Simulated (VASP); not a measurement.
# InP in VASP: notebook

Runs on InP. Level: PBE+D3(BJ). Tasks: single point.

Everything below comes from runs of VASP 6.6.1. Logs are shortened: lines on timing, memory, paths and dates and some standing lists are left out, and cuts for length are marked.

## (1) The cell of the first run

The cell holds a slab with vacuum, 4 atoms: a = 4.202 Å, b = 4.202 Å, c = 18.508 Å, α = 90.00°, β = 90.00°, γ = 120.00°.

## (2) Single point, PBE+D3(BJ)

INCAR reads:

```
PREC = Accurate
ENCUT = 400
EDIFF = 1E-6
ISMEAR = 0
SIGMA = 0.05
LREAL = F
LASPH = T
NELM = 120
ALGO = Normal
ISIF = 2
LWAVE = F
LCHARG = F
LDIPOL = T
IDIPOL = 3
DIPOL = 0.5 0.5 0.396
GGA = PE
IVDW = 12
NBANDS = 26
GGA_COMPAT = F
NELMDL = -8
```

KPOINTS reads:

```
Automatic mesh
0
Gamma
  9 9 1
```

POSCAR reads:

```
InP
1.0
    4.2024829109      0.0000000000      0.0000000000
   -2.1012414555      3.6394569599      0.0000000000
    0.0000000000      0.0000000000     18.5080513898
In P
2 2
Direct
    0.3333333333      0.6666666667      0.2703702075
    0.0000000000      1.0000000000      0.5493853013
    0.6666666667      0.3333333333      0.2431374273
    0.3333333333      0.6666666667      0.5221525212
```

Potentials or basis: VASP PAW PBE potentials, release 64 (In_d, P).

Run with:

```bash
$ cat potpaw_PBE.64/In_d/POTCAR potpaw_PBE.64/P/POTCAR > POTCAR
$ mpirun -np 1 vasp_std > vasp.out
```

OUTCAR:

```text
PREC = Accurate
   ENCUT = 400
   EDIFF = 1E-6
   ISMEAR = 0
   LREAL = F
   LASPH = T
   NELM = 120
   ISIF = 2
   GGA = PE
   IVDW = 12
   NELMDL = -8
 IVDW          = 12

 ion  position               nearest neighbor table
   1  0.333  0.667  0.270-   3 2.48   3 2.48   3 2.48
   2  0.000  0.000  0.549-   4 2.48   4 2.48   4 2.48
   3  0.667  0.333  0.243-   1 2.48   1 2.48   1 2.48
   4  0.333  0.667  0.522-   2 2.48   2 2.48   2 2.48

  LATTYP: Found a hexagonal cell.
 ALAT       =     4.2024829109
 C/A-ratio  =     4.4040753484

  Lattice vectors:

 A1 = (   4.2024829109,   0.0000000000,   0.0000000000)
 A2 = (  -2.1012414555,   3.6394569599,   0.0000000000)
 A3 = (   0.0000000000,   0.0000000000,  18.5080513898)

Analysis of symmetry for initial positions (statically):
=====================================================================
 Subroutine PRICEL returns:
 Original cell was already a primitive cell.

 Routine SETGRP: Setting up the symmetry group for a
 hexagonal supercell.

 Subroutine GETGRP returns: Found  6 space group operations
 (whereof  6 operations were pure point group operations)
 out of a pool of 24 trial point group operations.

The static configuration has the point symmetry C_3v.

Analysis of symmetry for dynamics (positions and initial velocities):
=====================================================================
 Subroutine PRICEL returns:
 Original cell was already a primitive cell.

 Routine SETGRP: Setting up the symmetry group for a
 hexagonal supercell.

 Subroutine GETGRP returns: Found  6 space group operations
 (whereof  6 operations were pure point group operations)
 out of a pool of 24 trial point group operations.

The dynamic configuration has the point symmetry C_3v.

 Subroutine INISYM returns: Found  6 space group operations
 (whereof  6 operations are pure point group operations),
 and found     1 'primitive' translations

----------------------------------------------------------------------------------------

                                     Primitive cell

  volume of cell :     283.0761

  direct lattice vectors                    reciprocal lattice vectors
     4.202482911  0.000000000  0.000000000     0.237954567  0.137383133  0.000000000
    -2.101241455  3.639456960  0.000000000     0.000000000  0.274766266  0.000000000
     0.000000000  0.000000000 18.508051390     0.000000000  0.000000000  0.054030539

  length of vectors
     4.202482911  4.202482911 18.508051390     0.274766266  0.274766266  0.054030539

  position of ions in fractional coordinates (direct lattice)
     0.333333333  0.666666667  0.270370208
     0.000000000  0.000000000  0.549385301
     0.666666667  0.333333333  0.243137427
     0.333333333  0.666666667  0.522152521

  ion indices of the primitive-cell ions
   primitive index   ion index
                 1           1
                 2           2
                 3           3
                 4           4

----------------------------------------------------------------------------------------

 KPOINTS: Automatic mesh

Automatic generation of k-mesh.
 Grid dimensions read from file:
 generate k-points for:    9    9    1

 Generating k-lattice:

  Cartesian coordinates                     Fractional coordinates (reciprocal lattice)
     0.026439396  0.015264793  0.000000000     0.111111111  0.000000000  0.000000000
     0.000000000  0.030529585  0.000000000     0.000000000  0.111111111  0.000000000
     0.000000000  0.000000000  0.054030539     0.000000000  0.000000000  1.000000000

  Length of vectors
     0.030529585  0.030529585  0.054030539

  Shift w.r.t. Gamma in fractional coordinates (k-lattice)
     0.000000000  0.000000000  0.000000000

 Subroutine IBZKPT returns following result:
 ===========================================

 Found     12 irreducible k-points:

 Following reciprocal coordinates:
            Coordinates               Weight
  0.000000  0.000000  0.000000      1.000000
  0.111111  0.000000  0.000000      6.000000
  0.222222  0.000000  0.000000      6.000000
  0.333333  0.000000  0.000000      6.000000
  0.444444  0.000000  0.000000      6.000000
  0.111111  0.111111  0.000000      6.000000
  0.222222  0.111111  0.000000     12.000000
  0.333333  0.111111  0.000000     12.000000
  0.444444  0.111111  0.000000      6.000000
  0.222222  0.222222  0.000000      6.000000
  0.333333  0.222222  0.000000     12.000000
  0.333333  0.333333  0.000000      2.000000
   k-points           NKPTS =     12   k-points in BZ     NKDIM =     12   number of bands    NBANDS=     26
   number of dos      NEDOS =    301   number of ions     NIONS =      4
   total plane-waves  NPLWV =  98784
   dimension x,y,z NGX =    28 NGY =   28 NGZ =  126
   dimension x,y,z NGXF=    56 NGYF=   56 NGZF=  252
   ions per type =               2   2
   NGX,Y,Z   is equivalent  to a cutoff of  11.08, 11.08, 11.32 a.u.
   NGXF,Y,Z  is equivalent  to a cutoff of  22.15, 22.15, 22.64 a.u.
 SYSTEM =  unknown system
   PREC   = accura    normal or accurate (medium, high low for compatibility)
   ISTART =      0    job   : 0-new  1-cont  2-samecut
   ICHARG =      2    charge: 1-file 2-atom 10-const
   ISPIN  =      1    spin polarized calculation?
   LNONCOLLINEAR =      F non collinear calculations
   LSORBIT =      F    spin-orbit coupling
   LASPH  =      T    aspherical Exc in radial PAW
   ENCUT  =  400.0 eV  29.40 Ry    5.42 a.u.   6.85  6.85 30.18*2*pi/ulx,y,z
   NELM   =    120;   NELMIN=  2; NELMDL= -8     # of ELM steps
   EDIFF  = 0.1E-05   stopping-criterion for ELM
   LREAL  =      F    real-space projection
   EDIFFG = 0.1E-04   stopping-criterion for IOM
   NSW    =      0    number of steps for IOM
   IBRION =     -1    ionic relax: 0-MD 1-quasi-New 2-CG
   NFREE  =      0    steps in history (QN), initial steepest desc. (CG)
   ISIF   =      2    stress and relaxation
   ISYM   =      2    0-nonsym 1-usesym 2-fastsym
   POTIM  = 0.5000    time-step for ionic-motion
   TEBEG  =    0.0;   TEEND  =   0.0 temperature during run
   PSTRESS=    0.0 pullay stress
   NELECT =      36.0000    total number of electrons
   NUPDOWN=      -1.0000    fix difference up-down
   EMIN   =  10.00;   EMAX   =-10.00  energy-range for DOS
   EFERMI =   0.00;   METHOD = LEGACY
   ISMEAR =     0;   SIGMA  =   0.05  broadening in eV -4-tet -1-fermi 0-gaus
   EFERMI_NEDOS =   21; number of points for ismear=-14 and -15
   IALGO  =     38    algorithm
   IMIX   =      4    mixing-type and parameters
     AMIX     =   0.40;   BMIX     =  1.00
     AMIX_MAG =   1.60;   BMIX_MAG =  1.00
  volume/ion in A,a.u.               =      70.77       477.57
  Fermi-wavevector in a.u.,A,eV,Ry     =   0.823268  1.555751  9.221624  0.677770
  Thomas-Fermi vector in A             =   1.934749
   LORBIT       =      0    0 simple, 1 ext, 2 COOP (PROOUT), +10 PAW based schemes
   GGA     = PE    functional components
   LHFCALC =     F    Hartree Fock is set to
   AEXX    =    0.0000 exact exchange contribution
   IVDW    =    12    specifies the selected vdW correction
   LEPSILON=     F    determine dielectric tensor
   LRPA    =     F    only Hartree local field effects (RPA)
 non-spin polarized calculation
 Gauss-broadening in eV      SIGMA  =   0.05
  energy-cutoff  :      400.00
  volume of cell :      283.08
 maximum number of plane-waves:      5169
 NGX is ok and might be reduce to    28
   NGX = 13   NGY = 13   NGZ = 61

 number of electron      35.9999990 magnetization

 dipolmoment           0.000000      0.000000     -0.175416 electrons x Angstroem

 Free energy of the ion-electron system (eV)
  ---------------------------------------------------
  ext. energy  EPLUGINS =         0.00000000
  ---------------------------------------------------
  free energy    TOTEN  =       -15.10963168 eV

  energy without entropy =      -15.10942356  energy(sigma->0) =      -15.10952762

 E-fermi :  -1.0389     XC(G=0):  -4.3025

 val. band max:       -1.1066836715   @ k =   0.3333   0.3333   0.0000
 cond. band min:      -0.9824350183   @ k =   0.0000   0.0000   0.0000
 fundamental gap:      0.1242486532
 Fermi energy:        -1.0388872349

 k-point     1 :       0.0000    0.0000    0.0000
  band No.  band energies     occupation
      1     -16.2333      2.00000
      2     -16.0931      2.00000
      3     -16.0931      2.00000
      4     -15.9941      2.00000
      5     -15.9941      2.00000
      6     -15.1800      2.00000
[... 18 lines left out ...]
     25       3.2917      0.00000
     26       3.9031      0.00000

 k-point     2 :       0.1111    0.0000    0.0000
  band No.  band energies     occupation
      1     -16.2286      2.00000
      2     -16.0969      2.00000
      3     -16.0870      2.00000
      4     -15.9967      2.00000
      5     -15.9915      2.00000
      6     -15.1754      2.00000
[... 18 lines left out ...]
     25       3.3304      0.00000
     26       3.7546      0.00000

 k-point     3 :       0.2222    0.0000    0.0000
  band No.  band energies     occupation
      1     -16.2214      2.00000
      2     -16.1024      2.00000
      3     -16.0739      2.00000
      4     -16.0029      2.00000
      5     -15.9824      2.00000
      6     -15.1687      2.00000
[... 18 lines left out ...]
     25       4.1763      0.00000
     26       4.2517      0.00000

 k-point     4 :       0.3333    0.0000    0.0000
  band No.  band energies     occupation
      1     -16.2225      2.00000
      2     -16.1005      2.00000
      3     -16.0632      2.00000
      4     -16.0090      2.00000
      5     -15.9675      2.00000
      6     -15.1705      2.00000
[... 18 lines left out ...]
     25       4.7584      0.00000
     26       5.1796      0.00000

 k-point     5 :       0.4444    0.0000    0.0000
  band No.  band energies     occupation
      1     -16.2280      2.00000
      2     -16.0958      2.00000
      3     -16.0586      2.00000
      4     -16.0123      2.00000
      5     -15.9552      2.00000
      6     -15.1762      2.00000
[... 18 lines left out ...]
     25       5.1994      0.00000
     26       5.6881      0.00000

 k-point     6 :       0.1111    0.1111    0.0000
  band No.  band energies     occupation
      1     -16.2221      2.00000
      2     -16.1023      2.00000
      3     -16.0772      2.00000
      4     -16.0008      2.00000
      5     -15.9859      2.00000
      6     -15.1692      2.00000
[... 18 lines left out ...]
     25       3.5718      0.00000
     26       4.1763      0.00000

 k-point     7 :       0.2222    0.1111    0.0000
  band No.  band energies     occupation
      1     -16.2172      2.00000
      2     -16.1050      2.00000
      3     -16.0665      2.00000
      4     -16.0063      2.00000
      5     -15.9746      2.00000
      6     -15.1649      2.00000
[... 18 lines left out ...]
     25       4.1438      0.00000
     26       4.6698      0.00000

 k-point     8 :       0.3333    0.1111    0.0000
  band No.  band energies     occupation
      1     -16.2193      2.00000
      2     -16.1006      2.00000
      3     -16.0612      2.00000
      4     -16.0101      2.00000
      5     -15.9623      2.00000
      6     -15.1675      2.00000
[... 18 lines left out ...]
     25       4.8265      0.00000
     26       5.2414      0.00000

 k-point     9 :       0.4444    0.1111    0.0000
  band No.  band energies     occupation
      1     -16.2216      2.00000
      2     -16.0973      2.00000
      3     -16.0600      2.00000
      4     -16.0112      2.00000
      5     -15.9571      2.00000
      6     -15.1700      2.00000
[... 18 lines left out ...]
     25       4.8446      0.00000
     26       5.5200      0.00000

 k-point    10 :       0.2222    0.2222    0.0000
  band No.  band energies     occupation
      1     -16.2109      2.00000
      2     -16.1060      2.00000
      3     -16.0628      2.00000
      4     -16.0081      2.00000
      5     -15.9675      2.00000
      6     -15.1591      2.00000
[... 18 lines left out ...]
     25       4.1558      0.00000
     26       4.4745      0.00000

 k-point    11 :       0.3333    0.2222    0.0000
  band No.  band energies     occupation
      1     -16.2074      2.00000
      2     -16.1032      2.00000
      3     -16.0630      2.00000
      4     -16.0080      2.00000
      5     -15.9650      2.00000
      6     -15.1558      2.00000
[... 18 lines left out ...]
     25       4.6930      0.00000
     26       5.0620      0.00000

 k-point    12 :       0.3333    0.3333    0.0000
  band No.  band energies     occupation
      1     -16.2002      2.00000
      2     -16.1047      2.00000
      3     -16.0646      2.00000
      4     -16.0058      2.00000
      5     -15.9688      2.00000
      6     -15.1488      2.00000
[... 18 lines left out ...]
     25       4.6980      0.00000
     26       5.0046      0.00000

------------------------ aborting loop because EDIFF is reached ----------------------------------------

 vacuum level on the upper side and lower side of the slab       (xc-potential included)        -1.117         0.862

 Edisp (eV)   -0.62535

 E8    (eV) :    -0.2834

  FORCE on cell =-STRESS in cart. coord.  units (eV):
  Direction    XX          YY          ZZ          XY          YZ          ZX
  --------------------------------------------------------------------------------------
  -------------------------------------------------------------------------------------
  Total      -0.11001    -0.11001    -0.58945     0.00000    -0.00000     0.00000
  in kB      -0.62266    -0.62266    -3.33623     0.00000    -0.00000     0.00000
  external pressure =       -1.53 kB  Pullay stress =        0.00 kB

 VOLUME and BASIS-vectors are now :
 -----------------------------------------------------------------------------
  energy-cutoff  :      400.00
  volume of cell :      283.08
      direct lattice vectors                 reciprocal lattice vectors
     4.202482911  0.000000000  0.000000000     0.237954567  0.137383133  0.000000000
    -2.101241455  3.639456960  0.000000000     0.000000000  0.274766266  0.000000000
     0.000000000  0.000000000 18.508051390     0.000000000  0.000000000  0.054030539

 POSITION                                       TOTAL-FORCE (eV/Angst)
 -----------------------------------------------------------------------------------
     -0.00000      2.42630      5.00403         0.000000     -0.000000      0.089091
      0.00000      0.00000     10.16805        -0.000000      0.000000     -0.049232
      2.10124      1.21315      4.50000         0.000000     -0.000000      0.021436
     -0.00000      2.42630      9.66403        -0.000000      0.000000     -0.061295
 -----------------------------------------------------------------------------------
    total drift:                                0.000001     -0.000002      0.000297

  FREE ENERGIE OF THE ION-ELECTRON SYSTEM (eV)
  ---------------------------------------------------
  free  energy   TOTEN  =       -15.7349791148 eV

  energy  without entropy=      -15.7347709911  energy(sigma->0) =      -15.73487505

 vacuum level on the upper side and lower side of the slab         2.392         4.486
```

Wall time 91 s (1 thread of Intel Xeon 8481C, shared host); peak memory 0.33 GiB.

What came out:

```
Free energy                : -15.7350 eV
Largest force              : 0.089 eV/Å
Band gap on the k mesh     : 0.12 eV (least direct gap 0.28 eV)
Dispersion energy per atom : -0.156 eV
```

Forces on the atoms (eV/Å):
```
In   0.000  0.000  0.089
In   0.000  0.000 -0.049
P    0.000  0.000  0.021
P    0.000  0.000 -0.061
```

Levels at points of the mesh, in eV from the valence-band top:
```csv
k point,band 15,band 16,band 17,band 18,band 19,band 20,band 21,band 22
"(0.00, 0.00, 0.00)",-1.21,-1.21,-0.16,-0.16,0.12,1.17,2.49,3.91
```

Caveat: semilocal functionals underestimate gaps, and a narrow one can read as zero; spin-orbit coupling is left out, which moves the levels of the heavy elements.

## (3) Single point, PBE+D3(BJ) (layers slid over each other)

INCAR reads:

```
ALGO = Normal ; DIPOL = 0.5 0.5 0.396
EDIFF = 1E-6 ; ENCUT = 400
GGA = PE ; GGA_COMPAT = False
IDIPOL = 3 ; ISIF = 2
ISMEAR = 0 ; IVDW = 12
LASPH = True ; LCHARG = False
LDIPOL = True ; LREAL = False
LWAVE = False ; NBANDS = 26
NELM = 120 ; NELMDL = -8
PREC = Accurate ; SIGMA = 0.05
```

KPOINTS reads:

```
k-points
0
Gamma
  9 9 1
```

POSCAR reads:

```
InP
1.0
    4.2024829109      0.0000000000      0.0000000000
   -2.1012414555      3.6394569599      0.0000000000
    0.0000000000      0.0000000000     18.5080513898
In P
2 2
Direct
    0.3333333333      0.6666666667      0.2703702075
    0.3333333333      0.6666666667      0.5493853013
    0.6666666667      0.3333333333      0.2431374273
    0.6666666667      0.3333333333      0.5221525212
```

Potentials or basis: VASP PAW PBE potentials, release 64 (In_d, P).

Run with:

```bash
$ cat potpaw_PBE.64/In_d/POTCAR potpaw_PBE.64/P/POTCAR > POTCAR
$ mpirun -np 1 vasp_std > vasp.out
```

It took 2.1 min on 1 thread of Intel Xeon (Emerald Rapids), shared host; peak memory 0.32 GiB.

It converged, with:

```yaml
Free_energy: -15.7093 eV
Largest_force: 0.046 eV/Å
Band_gap_on_the_k_mesh: 0.17 eV (least direct gap 0.34 eV)
Dispersion_energy_per_atom: -0.156 eV
```

Forces on the atoms (eV/Å):
```
In   0.000  0.000  0.046
In   0.000  0.000 -0.016
P    0.000  0.000  0.013
P    0.000  0.000 -0.043
```

Levels at points of the mesh, in eV from the valence-band top:
```
           k point  band 15  band 16  band 17  band 18  band 19  band 20  band 21  band 22
(0.00, 0.00, 0.00)    -1.15    -1.15    -0.18    -0.18     0.17     1.15     2.56     3.89
```

Caveat: the cell differs from its parent crystal (layers slid over each other); semilocal functionals underestimate gaps, and a narrow one can read as zero; spin-orbit coupling is left out, which moves the levels of the heavy elements.
